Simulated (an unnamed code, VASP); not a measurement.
# CaF2 in VASP and in the unnamed code

```
CELL_PARAMETERS angstrom
3.74710 0.00000 0.00000
0.00000 3.74710 0.00000
0.00000 0.00000 3.17813
ATOMIC_POSITIONS crystal
Ca 0.00000 0.00000 0.50000
F 0.00000 0.50000 0.00000
F 0.50000 0.00000 0.00000
```

Change from the starting cell: strain +0.0525 x Voigt [0, 0, 1, 0, 0, 0], atoms carried along.

Alike in both runs: task single point; functional PBE; k mesh 6 × 6 × 8; occupations gaussian, width 0.05 eV; no spin polarisation.

```csv
,VASP,unnamed code
version,VASP 6.6.1,unnamed code
potentials or method,"VASP PAW PBE potentials, release 64 (Ca_sv, F), cutoff 600 eV","scalar-relativistic, plane waves, PAW"
valence electrons in the cell,24,24
```

The unnamed code gave:

```
gap on the k mesh at the Fermi level (eV)                     : 4.94
least direct gap on the mesh (eV)                             : 5.49
pressure (GPa)                                                : -3.6
traceless stress, the component that is largest in VASP (GPa) : -6.46
```

**Question.** Which values does VASP return?

**Answer.** gap on the k mesh at the Fermi level (eV): 4.93; least direct gap on the mesh (eV): 5.48; pressure (GPa): -3.6; traceless stress, the component that is largest in VASP (GPa): -6.36.

Run times:

- unnamed code: 4.9 s of wall time on 1 thread of an AMD EPYC 7571, started by `dft run input.yaml --threads 1 --pin off --max-ram 2560MiB --backend cpu --events-out ev --progress --plain --runs-dir out`.

Each run was timed once on a shared host, so it is rough. A run may also have computed things that aren't shown. The unnamed code was a development build. These times show the scale of the cost.
